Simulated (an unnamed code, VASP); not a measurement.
AlGa3N4: VASP beside the unnamed code

The input INCAR:

```
SYSTEM = AlGa3N4
PREC = Accurate ; ENCUT = 520
EDIFF = 1E-6 ; ISMEAR = 0
SIGMA = 0.05 ; LREAL = Auto
LASPH = .TRUE. ; NELM = 80
ALGO = Normal ; ISIF = 2
LWAVE = .FALSE. ; LCHARG = .FALSE.
GGA = PS ; NBANDS = 76
LUSENCCL = .FALSE.
```

File KPOINTS:

```
regular mesh
0
G
  8 5 3
  0 0 0
```

POSCAR

```
AlGa3N4
1.0
    0.0000000000     -3.1649847989      0.0000000000
    0.0035856878      0.0000000000     -5.4784941327
   10.2847023913     -0.6329969598      0.0002430091
Al Ga N
2 6 8
Direct
    0.3308696577      0.3326423761      0.8456517113
    0.4308696577      0.3326423761      0.3456517113
    0.4810183297      0.6650804199      0.0949083513
    0.3810183297      0.6650804199      0.5949083513
   -0.0189727385      0.1684429999      0.0948636924
   -0.1189727385      0.1684429999      0.5948636924
   -0.0690561781      0.8338194712      0.3452808907
   -0.1690561781      0.8338194712      0.8452808907
    0.3189631247      0.6599025845      0.9051843767
    0.4189631247      0.6599025845      0.4051843767
   -0.1808345979      0.1736239410      0.9041729896
   -0.0808345979      0.1736239410      0.4041729896
   -0.0311143639      0.8337837128      0.1555718196
   -0.1311143639      0.8337837128      0.6555718196
    0.4678067653      0.3327034946      0.1609661733
    0.3678067653      0.3327034946      0.6609661733
```

Input for the unnamed code:

```yaml
crystal:
  lattice:
    - [0.0, -3.1649847989, 0.0]
    - [0.0035856878, 0.0, -5.4784941327]
    - [10.2847023913, -0.6329969598, 0.0002430091]
  atoms:
    - { symbol: Al, position: [0.3308696577, 0.3326423761, 0.8456517113] }
    - { symbol: Al, position: [0.4308696577, 0.3326423761, 0.3456517113] }
    - { symbol: Ga, position: [0.4810183297, 0.6650804199, 0.0949083513] }
    - { symbol: Ga, position: [0.3810183297, 0.6650804199, 0.5949083513] }
    - { symbol: Ga, position: [-0.0189727385, 0.1684429999, 0.0948636924] }
    - { symbol: Ga, position: [-0.1189727385, 0.1684429999, 0.5948636924] }
    - { symbol: Ga, position: [-0.0690561781, 0.8338194712, 0.3452808907] }
    - { symbol: Ga, position: [-0.1690561781, 0.8338194712, 0.8452808907] }
    - { symbol: "N", position: [0.3189631247, 0.6599025845, 0.9051843767] }
    - { symbol: "N", position: [0.4189631247, 0.6599025845, 0.4051843767] }
    - { symbol: "N", position: [-0.1808345979, 0.173623941, 0.9041729896] }
    - { symbol: "N", position: [-0.0808345979, 0.173623941, 0.4041729896] }
    - { symbol: "N", position: [-0.0311143639, 0.8337837128, 0.1555718196] }
    - { symbol: "N", position: [-0.1311143639, 0.8337837128, 0.6555718196] }
    - { symbol: "N", position: [0.4678067653, 0.3327034946, 0.1609661733] }
    - { symbol: "N", position: [0.3678067653, 0.3327034946, 0.6609661733] }
basis:
  ecutwfc: 420
kpoints:
  mp_grid: { grid: [8, 5, 3] }
hamiltonian:
  xc: pbesol
scf:
  occupations: { method: gaussian, width: 0.05 }
output:
  forces: true
  stress: true
  eigenvalues: true
  write_density: true
  write_potential: true
  elf: true
  volumetric_format: npy
```

Alike in both runs: task single point; functional PBEsol; k mesh 8 × 5 × 3; occupations gaussian, width 0.05 eV; no spin polarisation.

|  | VASP | unnamed code |
| --- | --- | --- |
| version | VASP 6.6.1 | unnamed code |
| potentials or method | VASP PAW PBE potentials, release 64 (Al, Ga_d, N) | scalar-relativistic, plane waves, PAW |
| plane-wave cutoff (eV) | 520 | 420 |
| valence electrons in the cell | 124 | 124 |

VASP gave:

```
gap on the k mesh at the Fermi level (eV)                     : 2.12
least direct gap on the mesh (eV)                             : 2.12
pressure (GPa)                                                : -0.9
traceless stress, the component that is largest in VASP (GPa) : 4.89
rms of the force components (eV/Å)                            : 0.287
```

Task: Estimate the unnamed code's values.

Result: gap on the k mesh at the Fermi level (eV): 2.10; least direct gap on the mesh (eV): 2.10; pressure (GPa): -0.7; traceless stress, the component that is largest in VASP (GPa): 4.88; rms of the force components (eV/Å): 0.288.

VASP's potentials were made for PBE, not for PBEsol. Atom by atom the forces differ by 0.006 eV/Å (rms over components). The functional is the same, so the differences come from potentials, cutoffs and numerics.

Cost of the runs:

- unnamed code: 62 s of wall time on 2 threads of an Arm Neoverse V2, started by `dft run input.yaml --threads 2 --pin off --max-ram 5120MiB --backend cpu --events-out ev --progress --plain --runs-dir out`.

Each time is that of a single run on a host shared with other jobs, which can slow it. A time includes anything else that the run computed. The unnamed code was a development build.
